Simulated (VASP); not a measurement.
# Cs5O3 (Pm-3m) in VASP: single point with PBE

Aim: the single point of Cs5O3 with PBE.

All numbers are computed with VASP 6.6.1; they aren't measurements. Logs are shortened: lines on timing, memory, paths and dates and some standing lists are left out, and cuts for length are marked.

### Step 1. The cell of the first run

The structure is cubic, space group Pm-3m (No. 221). The conventional cell has a = 6.575 Å, b = 6.575 Å, c = 6.575 Å, α = 90.00°, β = 90.00°, γ = 90.00°. Within 4.3 Å of Cs (site symmetry 4/mmm) lie 2 Cs at 3.29 Å and 4 O at 3.29 Å. Within 4.3 Å of Cs (site symmetry m-3m) lie 6 O at 3.29 Å. Within 4.3 Å of Cs (site symmetry m-3m) lie 6 Cs at 3.29 Å. O (site symmetry 4/mmm) has 6 Cs at 3.29 Å within 4.3 Å.

The cell was generated, and may not be a known phase.

### Step 2. Single point, PBE, collinear spin, ferromagnetic start

Input file INCAR:

```
PREC     = Accurate       # precision mode
ENCUT    = 520            # plane-wave cutoff, eV
EDIFF    = 1E-6           # SCF threshold, eV
ISMEAR   = 0              # smearing method
SIGMA    = 0.1            # smearing width, eV
LREAL    = False          # projectors in reciprocal space
LASPH    = True           # aspherical terms in the spheres
NELM     = 150            # most SCF steps
ALGO     = Fast           # electronic algorithm
ISIF     = 2              # what is computed and relaxed
LWAVE    = False          # write WAVECAR
LCHARG   = True           # write CHGCAR
ISPIN    = 2              # spin polarisation
MAGMOM   = 0 0 0 0 0 0.44 0.44 0.44 # initial moments
LORBIT   = 11             # projections on sites
GGA      = PE             # functional
LELF     = True           # ELF
LVHAR    = True         
NBANDS   = 46             # bands
```

Input file KPOINTS:

```
Automatic mesh
0
Gamma
  6 6 6
```

Input file POSCAR:

```
Cs5O3
1.0
    6.5746115584      0.0000000000      0.0000000000
    0.0000000000      6.5746115584      0.0000000000
    0.0000000000      0.0000000000      6.5746115584
Cs O
5 3
Direct
    0.5000000000      0.0000000000      0.0000000000
    0.0000000000      0.5000000000      0.0000000000
    0.0000000000      0.0000000000      0.5000000000
    0.5000000000      0.5000000000      0.5000000000
    0.0000000000      0.0000000000      0.0000000000
    0.0000000000      0.5000000000      0.5000000000
    0.5000000000      0.0000000000      0.5000000000
    0.5000000000      0.5000000000      0.0000000000
```

Potentials or basis: VASP PAW PBE potentials, release 64 (Cs_sv, O).

Command:

```
$ cat potpaw_PBE.64/Cs_sv/POTCAR potpaw_PBE.64/O/POTCAR > POTCAR
$ mpirun -np 1 vasp_std > vasp.out
```

OUTCAR:

```text
PREC = Accurate
   ENCUT = 520
   EDIFF = 1E-6
   ISMEAR = 0
   LREAL = False
   LASPH = True
   NELM = 150
   ISIF = 2
   ISPIN = 2
   LORBIT = 11
   GGA = PE

 ion  position               nearest neighbor table
   1  0.500  0.000  0.000-
   2  0.000  0.500  0.000-
   3  0.000  0.000  0.500-
   4  0.500  0.500  0.500-
   5  0.000  0.000  0.000-
   6  0.000  0.500  0.500-
   7  0.500  0.000  0.500-
   8  0.500  0.500  0.000-

  LATTYP: Found a simple cubic cell.
 ALAT       =     6.5746115584

  Lattice vectors:

 A1 = (   6.5746115584,   0.0000000000,   0.0000000000)
 A2 = (   0.0000000000,   6.5746115584,   0.0000000000)
 A3 = (   0.0000000000,   0.0000000000,   6.5746115584)

Analysis of symmetry for initial positions (statically):
=====================================================================
 Subroutine PRICEL returns:
 Original cell was already a primitive cell.

 Routine SETGRP: Setting up the symmetry group for a
 simple cubic supercell.

 Subroutine GETGRP returns: Found 48 space group operations
 (whereof 48 operations were pure point group operations)
 out of a pool of 48 trial point group operations.

The static configuration has the point symmetry O_h .

Analysis of symmetry for dynamics (positions and initial velocities):
=====================================================================
 Subroutine PRICEL returns:
 Original cell was already a primitive cell.

 Routine SETGRP: Setting up the symmetry group for a
 simple cubic supercell.

 Subroutine GETGRP returns: Found 48 space group operations
 (whereof 48 operations were pure point group operations)
 out of a pool of 48 trial point group operations.

The dynamic configuration has the point symmetry O_h .

Analysis of structural, dynamic, and magnetic symmetry:
=====================================================================
 Subroutine PRICEL returns:
 Original cell was already a primitive cell.

 Routine SETGRP: Setting up the symmetry group for a
 simple cubic supercell.

 Subroutine GETGRP returns: Found 48 space group operations
 (whereof 48 operations were pure point group operations)
 out of a pool of 48 trial point group operations.

The overall configuration has the point symmetry O_h .

 Subroutine INISYM returns: Found 48 space group operations
 (whereof 48 operations are pure point group operations),
 and found     1 'primitive' translations

----------------------------------------------------------------------------------------

                                     Primitive cell

  volume of cell :     284.1910

  direct lattice vectors                    reciprocal lattice vectors
     6.574611558  0.000000000  0.000000000     0.152100241  0.000000000  0.000000000
     0.000000000  6.574611558  0.000000000     0.000000000  0.152100241  0.000000000
     0.000000000  0.000000000  6.574611558     0.000000000  0.000000000  0.152100241

  length of vectors
     6.574611558  6.574611558  6.574611558     0.152100241  0.152100241  0.152100241

  position of ions in fractional coordinates (direct lattice)
     0.500000000  0.000000000  0.000000000
     0.000000000  0.500000000  0.000000000
     0.000000000  0.000000000  0.500000000
     0.500000000  0.500000000  0.500000000
     0.000000000  0.000000000  0.000000000
     0.000000000  0.500000000  0.500000000
     0.500000000  0.000000000  0.500000000
     0.500000000  0.500000000  0.000000000

  ion indices of the primitive-cell ions
   primitive index   ion index
                 1           1
                 2           2
                 3           3
                 4           4
                 5           5
                 6           6
                 7           7
                 8           8

----------------------------------------------------------------------------------------

 KPOINTS: Automatic mesh

Automatic generation of k-mesh.
 Grid dimensions read from file:
 generate k-points for:    6    6    6

 Generating k-lattice:

  Cartesian coordinates                     Fractional coordinates (reciprocal lattice)
     0.025350040  0.000000000  0.000000000     0.166666667  0.000000000  0.000000000
     0.000000000  0.025350040  0.000000000     0.000000000  0.166666667  0.000000000
     0.000000000  0.000000000  0.025350040     0.000000000  0.000000000  0.166666667

  Length of vectors
     0.025350040  0.025350040  0.025350040

  Shift w.r.t. Gamma in fractional coordinates (k-lattice)
     0.000000000  0.000000000  0.000000000

 Subroutine IBZKPT returns following result:
 ===========================================

 Found     20 irreducible k-points:

 Following reciprocal coordinates:
            Coordinates               Weight
  0.000000  0.000000  0.000000      1.000000
  0.166667  0.000000  0.000000      6.000000
  0.333333  0.000000  0.000000      6.000000
  0.500000  0.000000  0.000000      3.000000
  0.166667  0.166667  0.000000     12.000000
  0.333333  0.166667  0.000000     24.000000
[... 12 lines left out ...]
  0.500000  0.500000  0.333333      6.000000
  0.500000  0.500000  0.500000      1.000000
   k-points           NKPTS =     20   k-points in BZ     NKDIM =     20   number of bands    NBANDS=     46
   number of dos      NEDOS =    301   number of ions     NIONS =      8
   total plane-waves  NPLWV = 125000
   dimension x,y,z NGX =    50 NGY =   50 NGZ =   50
   dimension x,y,z NGXF=   100 NGYF=  100 NGZF=  100
   ions per type =               5   3
   NGX,Y,Z   is equivalent  to a cutoff of  12.64, 12.64, 12.64 a.u.
   NGXF,Y,Z  is equivalent  to a cutoff of  25.29, 25.29, 25.29 a.u.
 SYSTEM =  unknown system
   PREC   = accura    normal or accurate (medium, high low for compatibility)
   ISTART =      0    job   : 0-new  1-cont  2-samecut
   ICHARG =      2    charge: 1-file 2-atom 10-const
   ISPIN  =      2    spin polarized calculation?
   LNONCOLLINEAR =      F non collinear calculations
   LSORBIT =      F    spin-orbit coupling
   LASPH  =      T    aspherical Exc in radial PAW
   ENCUT  =  520.0 eV  38.22 Ry    6.18 a.u.  12.22 12.22 12.22*2*pi/ulx,y,z
   NELM   =    150;   NELMIN=  2; NELMDL= -5     # of ELM steps
   EDIFF  = 0.1E-05   stopping-criterion for ELM
   LREAL  =      F    real-space projection
   EDIFFG = 0.1E-04   stopping-criterion for IOM
   NSW    =      0    number of steps for IOM
   IBRION =     -1    ionic relax: 0-MD 1-quasi-New 2-CG
   NFREE  =      0    steps in history (QN), initial steepest desc. (CG)
   ISIF   =      2    stress and relaxation
   ISYM   =      2    0-nonsym 1-usesym 2-fastsym
   POTIM  = 0.5000    time-step for ionic-motion
   TEBEG  =    0.0;   TEEND  =   0.0 temperature during run
   PSTRESS=    0.0 pullay stress
   NELECT =      63.0000    total number of electrons
   NUPDOWN=      -1.0000    fix difference up-down
   EMIN   =  10.00;   EMAX   =-10.00  energy-range for DOS
   EFERMI =   0.00;   METHOD = LEGACY
   ISMEAR =     0;   SIGMA  =   0.10  broadening in eV -4-tet -1-fermi 0-gaus
   EFERMI_NEDOS =   21; number of points for ismear=-14 and -15
   IALGO  =     68    algorithm
   IMIX   =      4    mixing-type and parameters
     AMIX     =   0.40;   BMIX     =  1.00
     AMIX_MAG =   1.60;   BMIX_MAG =  1.00
  volume/ion in A,a.u.               =      35.52       239.73
  Fermi-wavevector in a.u.,A,eV,Ry     =   0.990798  1.872336 13.356564  0.981680
  Thomas-Fermi vector in A             =   2.122493
   LORBIT       =     11    0 simple, 1 ext, 2 COOP (PROOUT), +10 PAW based schemes
   GGA     = PE    functional components
   LHFCALC =     F    Hartree Fock is set to
   AEXX    =    0.0000 exact exchange contribution
   IVDW    =     0    specifies the selected vdW correction
   LEPSILON=     F    determine dielectric tensor
   LRPA    =     F    only Hartree local field effects (RPA)
 spin polarized calculation
 RMM-DIIS sequential band-by-band and
 Gauss-broadening in eV      SIGMA  =   0.10
  energy-cutoff  :      520.00
  volume of cell :      284.19
 maximum number of plane-waves:      7689
 NGX is ok and might be reduce to    50

 number of electron      62.9999972 magnetization       1.0126626

 Free energy of the ion-electron system (eV)
  ---------------------------------------------------
  ext. energy  EPLUGINS =         0.00000000
  ---------------------------------------------------
  free energy    TOTEN  =       -21.36783328 eV

  energy without entropy =      -21.33200571  energy(sigma->0) =      -21.34991950

 E-fermi :   1.6989     XC(G=0):  -7.8911

 val. band max:        1.6980164008   @ k =   0.3333   0.3333   0.1667
 cond. band min:       1.7013434244   @ k =   0.0000   0.0000   0.0000
 fundamental gap:      0.0033270236
 Fermi energy:         1.6989356631

 spin component 1

 k-point     1 :       0.0000    0.0000    0.0000
  band No.  band energies     occupation
      1     -23.8620      1.00000
      2     -21.0654      1.00000
      3     -21.0654      1.00000
      4     -20.9982      1.00000
      5     -18.9360      1.00000
      6     -13.4895      1.00000
[... 35 lines left out ...]
     42       5.8781      0.00000
     43       6.0872      0.00000
[... 832 lines left out ...]
      2     -21.0997      1.00000
      3     -21.0997      1.00000
      4     -21.0997      1.00000
      5     -18.9318      1.00000
      6     -13.5346      1.00000
[... 35 lines left out ...]
     42       6.0608      0.00000
     43       6.0608      0.00000
 Fermi energy:         1.6989356631

 spin component 2

 k-point     1 :       0.0000    0.0000    0.0000
  band No.  band energies     occupation
      1     -23.8765      1.00000
      2     -21.0746      1.00000
      3     -21.0746      1.00000
      4     -21.0073      1.00000
      5     -18.9191      1.00000
      6     -12.8833      1.00000
[... 35 lines left out ...]
     42       5.8584      0.00000
     43       6.1009      0.00000
[... 832 lines left out ...]
      2     -21.1092      1.00000
      3     -21.1092      1.00000
      4     -21.1092      1.00000
      5     -18.9156      1.00000
      6     -12.9383      1.00000
[... 35 lines left out ...]
     42       6.0501      0.00000
     43       6.0501      0.00000
 [bands above 43 left out]

------------------------ aborting loop because EDIFF is reached ----------------------------------------

  FORCE on cell =-STRESS in cart. coord.  units (eV):
  Direction    XX          YY          ZZ          XY          YZ          ZX
  --------------------------------------------------------------------------------------
  -------------------------------------------------------------------------------------
  Total        0.2121685      0.2121685      0.2121685      0.0000000      0.0000000      0.0000000
  in kB        1.1961378      1.1961378      1.1961378      0.0000000      0.0000000      0.0000000
  external PRESSURE =       1.1961378 kB  Pullay stress =       0.0000000 kB

 VOLUME and BASIS-vectors are now :
 -----------------------------------------------------------------------------
  energy-cutoff  :      520.00
  volume of cell :      284.19
      direct lattice vectors                 reciprocal lattice vectors
     6.574611558  0.000000000  0.000000000     0.152100241  0.000000000  0.000000000
     0.000000000  6.574611558  0.000000000     0.000000000  0.152100241  0.000000000
     0.000000000  0.000000000  6.574611558     0.000000000  0.000000000  0.152100241

 POSITION                                       TOTAL-FORCE (eV/Angst)
 -----------------------------------------------------------------------------------
      3.28731      0.00000      0.00000         0.000000      0.000000      0.000000
      0.00000      3.28731      0.00000         0.000000      0.000000      0.000000
      0.00000      0.00000      3.28731         0.000000      0.000000      0.000000
      3.28731      3.28731      3.28731         0.000000      0.000000      0.000000
      0.00000      0.00000      0.00000         0.000000      0.000000      0.000000
      0.00000      3.28731      3.28731         0.000000      0.000000      0.000000
      3.28731      0.00000      3.28731         0.000000      0.000000      0.000000
      3.28731      3.28731      0.00000         0.000000      0.000000      0.000000
 -----------------------------------------------------------------------------------
    total drift:                                0.000000      0.000000      0.000000

  FREE ENERGIE OF THE ION-ELECTRON SYSTEM (eV)
  ---------------------------------------------------
  free  energy   TOTEN  =       -21.3678332797 eV

  energy  without entropy=      -21.3320057116  energy(sigma->0) =      -21.34991950

 total charge

# of ion       s       p       d       tot
------------------------------------------
    1        1.837   4.691   0.062   6.589
    2        1.837   4.691   0.062   6.589
    3        1.837   4.691   0.062   6.589
    4        1.836   4.683   0.037   6.556
    5        1.838   4.719   0.082   6.638
    6        1.573   3.207   0.000   4.780
    7        1.573   3.207   0.000   4.780
    8        1.573   3.207   0.000   4.780
--------------------------------------------------
tot         13.903  33.095   0.306  47.303

 magnetization (x)

# of ion       s       p       d       tot
------------------------------------------
    1       -0.001  -0.002  -0.007  -0.010
    2       -0.001  -0.002  -0.007  -0.010
    3       -0.001  -0.002  -0.007  -0.010
    4       -0.001   0.026  -0.003   0.023
    5        0.000   0.001  -0.016  -0.015
    6        0.004   0.308   0.000   0.312
    7        0.004   0.308   0.000   0.312
    8        0.004   0.308   0.000   0.312
--------------------------------------------------
tot          0.009   0.945  -0.040   0.914
```

Wall time 17 min (1 thread of Oxide Virtual Turin-like, shared host); peak memory 0.62 GiB.

Results:

```yaml
Free_energy: -21.3678 eV
Pressure: 0.1 GPa
Band_gap_on_the_k_mesh: zero (filled and empty bands overlap)
Net_moment: 1.01 μB per cell
Site_moments: Cs -0.01, +0.02 (each value once); O +0.31 μB
Valence_electrons_inside_the_program's_atomic_spheres: Cs 6.59, 6.56, 6.64 (each value once); O 4.78
```

Levels at points of the mesh, in eV from the Fermi level:
Spin up:
| k point | band 30 | band 31 | band 32 | band 33 | band 34 | band 35 |
| --- | --- | --- | --- | --- | --- | --- |
| (0.00, 0.00, 0.00) | -0.50 | -0.50 | -0.50 | 0.07 | 0.07 | 0.07 |
| (0.50, 0.00, 0.00) | -0.60 | -0.54 | -0.54 | 0.14 | 1.03 | 1.06 |
| (0.50, 0.50, 0.00) | -0.87 | -0.63 | -0.63 | 1.11 | 1.18 | 1.18 |
| (0.50, 0.50, 0.50) | -0.93 | -0.93 | -0.93 | 2.18 | 2.18 | 2.18 |
Spin down:
```tsv
k point	band 29	band 30	band 31	band 32	band 33	band 34
(0.00, 0.00, 0.00)	-0.22	0.00	0.00	0.00	0.16	0.16
(0.50, 0.00, 0.00)	-0.27	-0.27	0.07	0.11	0.11	0.99
(0.50, 0.50, 0.00)	-0.39	-0.39	-0.18	0.07	1.08	1.16
(0.50, 0.50, 0.50)	-0.69	-0.69	-0.22	-0.22	2.11	2.11
```

Caveat: spin-orbit coupling is left out, which moves the levels of the heavy elements.
